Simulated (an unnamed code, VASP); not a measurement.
Two plane-wave programs on H3CCl

```
C Cl H
1.0
     9.85388    0.00000    0.00000
     0.00000    9.85388    0.00000
     0.00000    0.00000    9.85388
C Cl H
8 8 24
Direct
  0.70106 0.78700 0.70651
  0.02445 0.41078 0.59344
  0.40098 0.34919 0.62393
  0.94523 0.86032 0.89826
  0.12052 0.50573 0.90414
  0.57197 0.47354 0.00761
  0.46542 0.12796 0.06293
  0.30657 0.69128 0.42532
  0.60498 0.67498 0.60281
  0.98203 0.24457 0.53769
  0.34810 0.20115 0.53551
  0.88223 0.99255 0.00351
  0.95598 0.44742 0.94954
  0.60001 0.65112 0.02219
  0.55786 0.12941 0.21781
  0.40897 0.57920 0.32793
  0.68514 0.89057 0.67167
  0.66733 0.77672 0.81115
  0.80794 0.76043 0.69847
  0.95385 0.44106 0.67277
  0.12759 0.41009 0.63288
  0.01718 0.48020 0.50787
  0.49921 0.38109 0.58484
  0.32628 0.42897 0.60809
  0.40894 0.32571 0.73154
  0.02297 0.80459 0.95344
  0.86193 0.79283 0.87181
  0.98833 0.90478 0.80683
  0.14333 0.59707 0.96186
  0.19418 0.42686 0.92753
  0.12205 0.52799 0.79599
  0.61229 0.43874 0.91089
  0.62349 0.42221 0.09071
  0.46341 0.45391 0.01257
  0.45325 0.23185 0.02752
  0.52148 0.06893 0.98832
  0.36649 0.08225 0.08070
  0.36134 0.71927 0.51703
  0.28494 0.78136 0.36523
  0.21242 0.63995 0.45171
```

Alike in both runs: functional PBE; dispersion D3(BJ); k mesh 1 × 1 × 1; occupations fermi-dirac, width 0.05 eV; no spin polarisation.

The unnamed code relaxed the structure, and its values are those at the end. VASP's run is a single point on that final structure, the one shown.

|  | VASP | unnamed code |
| --- | --- | --- |
| version | VASP 6.6.1 | unnamed code |
| potentials or method | VASP PAW PBE potentials, release 64 (C, Cl, H) | scalar-relativistic, plane waves, PAW |
| plane-wave cutoff (eV) | 520 | 420 |
| valence electrons in the cell | 112 | 112 |

```csv
,VASP,unnamed code,unnamed code less VASP
rms of the force components (eV/Å),0.114,0.113,-0.0010
```

How long it took:

|  | unnamed code | VASP |
| --- | --- | --- |
| wall time | 40 s | not given |
| run on | 1 thread | 1 core |
| processor | AMD EPYC (Zen 3) | Intel Xeon 6975P-C (Granite Rapids) |
| launch command | `dft run input.yaml --threads 1 --pin off --max-ram 3072MiB --backend cpu --events-out ev --progress --plain --runs-dir out` | `mpirun -np 1 vasp_gam > vasp.out` |

Each run was timed once on a host shared with other jobs, which can slow it. The unnamed code's time covers its whole relaxation, of 2 steps. The unnamed code was a development build. These times show the scale of the cost.
